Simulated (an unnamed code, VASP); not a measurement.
## One calculation of TiTe2, two programs

Contents of INCAR:

```
  PREC = Accurate
  ENCUT = 520
  EDIFF = 1E-7
  ISMEAR = 0
  SIGMA = 0.15
  LREAL = F
  LASPH = T
  NELM = 100
  ALGO = Normal
  ISIF = 2
  LWAVE = F
  LCHARG = F
  GGA = PE
  NBANDS = 19
```

File KPOINTS:

```
Automatic mesh
0
Gamma
  12 12 8
```

The input POSCAR:

```
TiTe2
1.0
    3.6825758654      0.0000000000      0.0000000000
   -1.8412879327      3.1892042508      0.0000000000
    0.0000000000      0.0000000000      6.8229000000
Ti Te
1 2
Direct
    0.0000000000      0.0000000000      0.0000000000
    0.6666666667      0.3333333333      0.2628000000
    0.3333333333      0.6666666667      0.7372000000
```

Input for the unnamed code:

```yaml
crystal:
  lattice:
    - [3.6825758654, 0.0, 0.0]
    - [-1.8412879327, 3.1892042508, 0.0]
    - [0.0, 0.0, 6.8229]
  atoms:
    - { symbol: Ti, position: [0.0, 0.0, 0.0] }
    - { symbol: Te, position: [0.6666666667, 0.3333333333, 0.2628] }
    - { symbol: Te, position: [0.3333333333, 0.6666666667, 0.7372] }
basis:
  ecutwfc: 420
kpoints:
  mp_grid: { grid: [12, 12, 8] }
hamiltonian:
  xc: pbe
scf:
  occupations: { method: gaussian, width: 0.15 }
output:
  forces: true
  stress: true
  eigenvalues: true
```

Change from the starting cell: strain -0.025 along x and y, +0.050 along z, atoms carried along.

Alike in both runs: task single point; functional PBE; k mesh 12 × 12 × 8; occupations gaussian, width 0.15 eV; no spin polarisation.

|  | VASP | unnamed code |
| --- | --- | --- |
| version | VASP 6.6.1 | unnamed code |
| potentials or method | VASP PAW PBE potentials, release 64 (Ti_sv, Te) | scalar-relativistic, plane waves, PAW |
| plane-wave cutoff (eV) | 520 | 420 |
| valence electrons in the cell | 24 | 44 |

|  | VASP | unnamed code | unnamed code less VASP |
| --- | --- | --- | --- |
| gap on the k mesh at the Fermi level (eV) | none | none | - |
| pressure (GPa) | 0.7 | 0.7 | +0.01 |
| traceless stress, the component that is largest in VASP (GPa) | -1.67 | -1.69 | -0.015 |
| rms of the force components (eV/Å) | 0.126 | 0.131 | +0.0052 |

Atom by atom the forces differ by 0.005 eV/Å (rms over components). A gap of «none» marks a metal or a gap that the smearing closes. VASP's potentials hold 24 valence electrons a cell and the unnamed code's 44, so a difference there can come from the potentials and not from the codes.

Neither program's run includes spin-orbit coupling.

How long it took:

|  | unnamed code | VASP |
| --- | --- | --- |
| wall time | 12 s | not given |
| run on | 1 thread | 1 core |
| processor | Arm Neoverse V2 | Intel Xeon Platinum 8259CL (Skylake/Cascade Lake) |
| launch command | `dft run input.yaml --threads 1 --pin off --max-ram 2560MiB --backend cpu --events-out ev --progress --plain --runs-dir out` | `mpirun -np 1 vasp_std > vasp.out` |

Each run was timed once on a shared host, so it is rough. A run may also have computed things that aren't shown. The unnamed code was a development build.
